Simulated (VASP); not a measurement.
# Ru (P6_3/mmc) in VASP: electric field gradients with PBE

Aim: the electric field gradients of Ru with PBE.

Everything below comes from runs of VASP 6.6.1. Logs are shortened: lines on timing, memory, paths and dates and some standing lists are left out, and cuts for length are marked.

### Step 1. The cell of the first run

It takes space group P6_3/mmc (No. 194, hexagonal). The conventional cell has a = 2.706 Å, b = 2.706 Å, c = 4.282 Å, α = 90.00°, β = 90.00°, γ = 120.00°. Ru (site symmetry -6m2) has 12 Ru at 2.65 to 2.71 Å within 3.5 Å.

### Step 2. Electric field gradients, PBE

INCAR

```
SYSTEM = Ru
  ALGO = Normal
  EDIFF = 1E-8
  ENCUT = 420
  GGA = PE
  GGA_COMPAT = .FALSE.
  ISIF = 2
  ISMEAR = -1
  LASPH = .TRUE.
  LCHARG = .FALSE.
  LEFG = .TRUE.
  LREAL = .FALSE.
  LWAVE = .FALSE.
  NBANDS = 23
  NELM = 120
  PREC = Accurate
  SIGMA = 0.05
```

KPOINTS

```
k-points
0
G
  20 20 11
  0 0 0
```

POSCAR

```
Ru
1.0
    2.7058000000      0.0000000000      0.0000000000
   -1.3529000000      2.3432915376      0.0000000000
    0.0000000000      0.0000000000      4.2819000000
Ru
2
Direct
    0.3333333333      0.6666666667      0.2500000000
    0.6666666667      0.3333333333      0.7500000000
```

Potentials or basis: VASP PAW PBE potentials, release 64 (Ru_sv).

Command:

```console
$ cat potpaw_PBE.64/Ru_sv/POTCAR > POTCAR
$ mpirun -np 1 vasp_std > vasp.out
```

OUTCAR:

```text
SYSTEM = Ru
   EDIFF = 1E-8
   ENCUT = 420
   GGA = PE
   ISIF = 2
   ISMEAR = -1
   LASPH = .TRUE.
   LREAL = .FALSE.
   NELM = 120
   PREC = Accurate

 ion  position               nearest neighbor table
   1  0.333  0.667  0.250-   2 2.65   2 2.65   2 2.65   2 2.65   2 2.65   2 2.65
   2  0.667  0.333  0.750-   1 2.65   1 2.65   1 2.65   1 2.65   1 2.65   1 2.65

  LATTYP: Found a hexagonal cell.
 ALAT       =     2.7058000000
 C/A-ratio  =     1.5824894671

  Lattice vectors:

 A1 = (   2.7058000000,   0.0000000000,   0.0000000000)
 A2 = (  -1.3529000000,   2.3432915376,   0.0000000000)
 A3 = (   0.0000000000,   0.0000000000,   4.2819000000)

Analysis of symmetry for initial positions (statically):
=====================================================================
 Subroutine PRICEL returns:
 Original cell was already a primitive cell.

 Routine SETGRP: Setting up the symmetry group for a
 hexagonal supercell.

 Subroutine GETGRP returns: Found 24 space group operations
 (whereof 12 operations were pure point group operations)
 out of a pool of 24 trial point group operations.

The static configuration has the point symmetry D_3d.
 The point group associated with its full space group is D_6h.

Analysis of symmetry for dynamics (positions and initial velocities):
=====================================================================
 Subroutine PRICEL returns:
 Original cell was already a primitive cell.

 Routine SETGRP: Setting up the symmetry group for a
 hexagonal supercell.

 Subroutine GETGRP returns: Found 24 space group operations
 (whereof 12 operations were pure point group operations)
 out of a pool of 24 trial point group operations.

The dynamic configuration has the point symmetry D_3d.
 The point group associated with its full space group is D_6h.

 Subroutine INISYM returns: Found 24 space group operations
 (whereof 12 operations are pure point group operations),
 and found     1 'primitive' translations

----------------------------------------------------------------------------------------

                                     Primitive cell

  volume of cell :      27.1493

  direct lattice vectors                    reciprocal lattice vectors
     2.705800000  0.000000000  0.000000000     0.369576465  0.213375072  0.000000000
    -1.352900000  2.343291538  0.000000000     0.000000000  0.426750144  0.000000000
     0.000000000  0.000000000  4.281900000     0.000000000  0.000000000  0.233541185

  length of vectors
     2.705800000  2.705800000  4.281900000     0.426750144  0.426750144  0.233541185

  position of ions in fractional coordinates (direct lattice)
     0.333333333  0.666666667  0.250000000
     0.666666667  0.333333333  0.750000000

  ion indices of the primitive-cell ions
   primitive index   ion index
                 1           1
                 2           2

----------------------------------------------------------------------------------------

 KPOINTS: k-points

Automatic generation of k-mesh.
 Grid dimensions read from file:
 generate k-points for:   20   20   11

 Generating k-lattice:

  Cartesian coordinates                     Fractional coordinates (reciprocal lattice)
     0.018478823  0.010668754  0.000000000     0.050000000  0.000000000  0.000000000
     0.000000000  0.021337507  0.000000000     0.000000000  0.050000000  0.000000000
     0.000000000  0.000000000  0.021231017     0.000000000  0.000000000  0.090909091

  Length of vectors
     0.021337507  0.021337507  0.021231017

  Shift w.r.t. Gamma in fractional coordinates (k-lattice)
     0.000000000  0.000000000  0.000000000

 Subroutine IBZKPT returns following result:
 ===========================================

 Found    264 irreducible k-points:

 Following reciprocal coordinates:
            Coordinates               Weight
  0.000000  0.000000  0.000000      1.000000
  0.050000  0.000000  0.000000      6.000000
  0.100000  0.000000  0.000000      6.000000
  0.150000  0.000000  0.000000      6.000000
  0.200000  0.000000  0.000000      6.000000
  0.250000  0.000000  0.000000      6.000000
[... 16 lines left out ...]
  0.200000  0.100000  0.000000     12.000000
  0.250000  0.100000  0.000000     12.000000
 [... further k-points ...]
   k-points           NKPTS =    264   k-points in BZ     NKDIM =    264   number of bands    NBANDS=     23
   number of dos      NEDOS =    301   number of ions     NIONS =      2
   total plane-waves  NPLWV =   9720
   dimension x,y,z NGX =    18 NGY =   18 NGZ =   30
   dimension x,y,z NGXF=    36 NGYF=   36 NGZF=   60
   ions per type =               2
   NGX,Y,Z   is equivalent  to a cutoff of  11.06, 11.06, 11.65 a.u.
   NGXF,Y,Z  is equivalent  to a cutoff of  22.12, 22.12, 23.30 a.u.
 SYSTEM =  Ru
   PREC   = accura    normal or accurate (medium, high low for compatibility)
   ISTART =      0    job   : 0-new  1-cont  2-samecut
   ICHARG =      2    charge: 1-file 2-atom 10-const
   ISPIN  =      1    spin polarized calculation?
   LNONCOLLINEAR =      F non collinear calculations
   LSORBIT =      F    spin-orbit coupling
   LASPH  =      T    aspherical Exc in radial PAW
   ENCUT  =  420.0 eV  30.87 Ry    5.56 a.u.   4.52  4.52  7.16*2*pi/ulx,y,z
   NELM   =    120;   NELMIN=  2; NELMDL= -5     # of ELM steps
   EDIFF  = 0.1E-07   stopping-criterion for ELM
   LREAL  =      F    real-space projection
   EDIFFG = 0.1E-06   stopping-criterion for IOM
   NSW    =      0    number of steps for IOM
   IBRION =     -1    ionic relax: 0-MD 1-quasi-New 2-CG
   NFREE  =      0    steps in history (QN), initial steepest desc. (CG)
   ISIF   =      2    stress and relaxation
   ISYM   =      2    0-nonsym 1-usesym 2-fastsym
   POTIM  = 0.5000    time-step for ionic-motion
   TEBEG  =    0.0;   TEEND  =   0.0 temperature during run
   PSTRESS=    0.0 pullay stress
   NELECT =      32.0000    total number of electrons
   NUPDOWN=      -1.0000    fix difference up-down
   EMIN   =  10.00;   EMAX   =-10.00  energy-range for DOS
   EFERMI =   0.00;   METHOD = LEGACY
   ISMEAR =    -1;   SIGMA  =   0.05  broadening in eV -4-tet -1-fermi 0-gaus
   EFERMI_NEDOS =   21; number of points for ismear=-14 and -15
   IALGO  =     38    algorithm
   IMIX   =      4    mixing-type and parameters
     AMIX     =   0.40;   BMIX     =  1.00
     AMIX_MAG =   1.60;   BMIX_MAG =  1.00
  volume/ion in A,a.u.               =      13.57        91.61
  Fermi-wavevector in a.u.,A,eV,Ry     =   1.729307  3.267915 40.688237  2.990501
  Thomas-Fermi vector in A             =   2.804077
   LORBIT       =      0    0 simple, 1 ext, 2 COOP (PROOUT), +10 PAW based schemes
   GGA     = PE    functional components
   LHFCALC =     F    Hartree Fock is set to
   AEXX    =    0.0000 exact exchange contribution
   IVDW    =     0    specifies the selected vdW correction
   LEPSILON=     F    determine dielectric tensor
   LRPA    =     F    only Hartree local field effects (RPA)
 non-spin polarized calculation
  energy-cutoff  :      420.00
  volume of cell :       27.15
 maximum number of plane-waves:       549
   NGX =  9   NGY =  9   NGZ = 15

 number of electron      31.9999985 magnetization

 Free energy of the ion-electron system (eV)
  ---------------------------------------------------
  ext. energy  EPLUGINS =         0.00000000
  ---------------------------------------------------
  free energy    TOTEN  =       -18.56949849 eV

  energy without entropy =      -18.55569710  energy(sigma->0) =      -18.56259779

 E-fermi :  15.2028     XC(G=0): -14.2432

 val. band max:       15.1977120417   @ k =   0.5000   0.0000   0.1818
 cond. band min:      15.2060812612   @ k =   0.1000   0.0000   0.3636
 fundamental gap:      0.0083692195
 Fermi energy:        15.2028109589

 k-point     1 :       0.0000    0.0000    0.0000
  band No.  band energies     occupation
      1     -57.9736      2.00000
      2     -57.7694      2.00000
      3     -28.4581      2.00000
      4     -27.5294      2.00000
      5     -27.5294      2.00000
      6     -27.3586      2.00000
[... 15 lines left out ...]
     22      30.0594      0.00000
     23      32.5927      0.00000

 k-point     2 :       0.0500    0.0000    0.0000
  band No.  band energies     occupation
      1     -57.9699      2.00000
      2     -57.7680      2.00000
      3     -28.4495      2.00000
      4     -27.5476      2.00000
      5     -27.5356      2.00000
      6     -27.3777      2.00000
[... 15 lines left out ...]
     22      30.2219      0.00000
     23      32.7014      0.00000

 k-point     3 :       0.1000    0.0000    0.0000
  band No.  band energies     occupation
      1     -57.9593      2.00000
      2     -57.7639      2.00000
      3     -28.4242      2.00000
      4     -27.6010      2.00000
      5     -27.5534      2.00000
      6     -27.4330      2.00000
[... 15 lines left out ...]
     22      30.6521      0.00000
     23      32.9959      0.00000

 k-point     4 :       0.1500    0.0000    0.0000
  band No.  band energies     occupation
      1     -57.9424      2.00000
      2     -57.7575      2.00000
      3     -28.3832      2.00000
      4     -27.6836      2.00000
      5     -27.5804      2.00000
      6     -27.5176      2.00000
[... 15 lines left out ...]
     22      31.0777      0.00000
     23      33.2975      0.00000

 k-point     5 :       0.2000    0.0000    0.0000
  band No.  band energies     occupation
      1     -57.9204      2.00000
      2     -57.7502      2.00000
      3     -28.3290      2.00000
      4     -27.7877      2.00000
      5     -27.6220      2.00000
      6     -27.6138      2.00000
[... 434 lines left out ...]
 k-point    22 :       0.1500    0.1000    0.0000
  band No.  band energies     occupation
      1     -57.9116      2.00000
      2     -57.7473      2.00000
      3     -28.3062      2.00000
      4     -27.7993      2.00000
      5     -27.7221      2.00000
      6     -27.5762      2.00000
[... 15 lines left out ...]
     22      30.7762      0.00000
     23      31.8940      0.00000

 k-point    23 :       0.2000    0.1000    0.0000
  band No.  band energies     occupation
      1     -57.8874      2.00000
      2     -57.7407      2.00000
      3     -28.2427      2.00000
      4     -27.9038      2.00000
      5     -27.8067      2.00000
      6     -27.6316      2.00000
[... 15 lines left out ...]
     22      29.3493      0.00000
     23      30.8956      0.00000

 k-point    24 :       0.2500    0.1000    0.0000
  band No.  band energies     occupation
      1     -57.8616      2.00000
      2     -57.7352      2.00000
      3     -28.1721      2.00000
      4     -28.0119      2.00000
      5     -27.8871      2.00000
      6     -27.6853      2.00000
[... 15 lines left out ...]
     22      27.6595      0.00000
     23      29.8623      0.00000

 [... further k-points ...]

------------------------ aborting loop because EDIFF is reached ----------------------------------------

  FORCE on cell =-STRESS in cart. coord.  units (eV):
  Direction    XX          YY          ZZ          XY          YZ          ZX
  --------------------------------------------------------------------------------------
  -------------------------------------------------------------------------------------
  Total        0.5631267      0.5631267      0.2982921      0.0000000      0.0000000     -0.0000000
  in kB       33.2321274     33.2321274     17.6032903      0.0000000      0.0000000     -0.0000000
  external PRESSURE =      28.0225150 kB  Pullay stress =       0.0000000 kB

 VOLUME and BASIS-vectors are now :
 -----------------------------------------------------------------------------
  energy-cutoff  :      420.00
  volume of cell :       27.15
      direct lattice vectors                 reciprocal lattice vectors
     2.705800000  0.000000000  0.000000000     0.369576465  0.213375072  0.000000000
    -1.352900000  2.343291538  0.000000000     0.000000000  0.426750144  0.000000000
     0.000000000  0.000000000  4.281900000     0.000000000  0.000000000  0.233541185

 POSITION                                       TOTAL-FORCE (eV/Angst)
 -----------------------------------------------------------------------------------
     -0.00000      1.56219      1.07048        -0.000000      0.000000      0.000000
      1.35290      0.78110      3.21143         0.000000     -0.000000      0.000000
 -----------------------------------------------------------------------------------
    total drift:                               -0.000000      0.000000     -0.000000

  FREE ENERGIE OF THE ION-ELECTRON SYSTEM (eV)
  ---------------------------------------------------
  free  energy   TOTEN  =       -18.5694984868 eV

  energy  without entropy=      -18.5556970987  energy(sigma->0) =      -18.56259779

 Electric field gradients (V/A^2)
---------------------------------------------------------------------
 ion       V_xx      V_yy      V_zz      V_xy      V_xz      V_yz
---------------------------------------------------------------------
   1       7.326     7.325   -14.651    -0.000     0.000    -0.000
   2       7.326     7.325   -14.651    -0.000    -0.000     0.000
---------------------------------------------------------------------

 Electric field gradients after diagonalization (V/A^2)
 (convention: |V_zz| > |V_xx| > |V_yy|)
----------------------------------------------------------------------
 ion       V_xx      V_yy      V_zz     asymmetry (V_yy - V_xx)/ V_zz
----------------------------------------------------------------------
   1       7.326     7.325   -14.651       0.000
   2       7.326     7.325   -14.651       0.000
----------------------------------------------------------------------

           NMR quadrupolar parameters

 Cq : quadrupolar parameter    Cq=e*Q*V_zz/h
 eta: asymmetry parameters     (V_yy - V_xx)/ V_zz
 Q  : nuclear electric quadrupole moment in mb (millibarn)
----------------------------------------------------------------------
 ion       Cq(MHz)       eta       Q (mb)
----------------------------------------------------------------------
   1      -0.035       0.000       1.000
   2      -0.035       0.000       1.000
----------------------------------------------------------------------
```

Run time: 88 s. Hardware: 1 thread of Intel Xeon Platinum 8259CL at 2.50GHz (Skylake/Cascade Lake), shared host; peak memory 0.2 GiB.

What came out:

```
Free energy                             : -18.5695 eV
Pressure                                : 2.8 GPa
Band gap on the k mesh                  : zero (bands 16 and 17 overlap by 3.24 eV)
Largest electric field gradient by atom : Ru -14.7 V/Å²
```

Electric field gradients, principal values (V/Å²):
```csv
atom,least,middle,greatest (by size)
1 Ru,7.325,7.326,-14.651
2 Ru,7.325,7.326,-14.651
```

Caveat: without QUAD_EFG the Cq values of the log hold for a quadrupole moment of 1 mb, not for the nuclei.
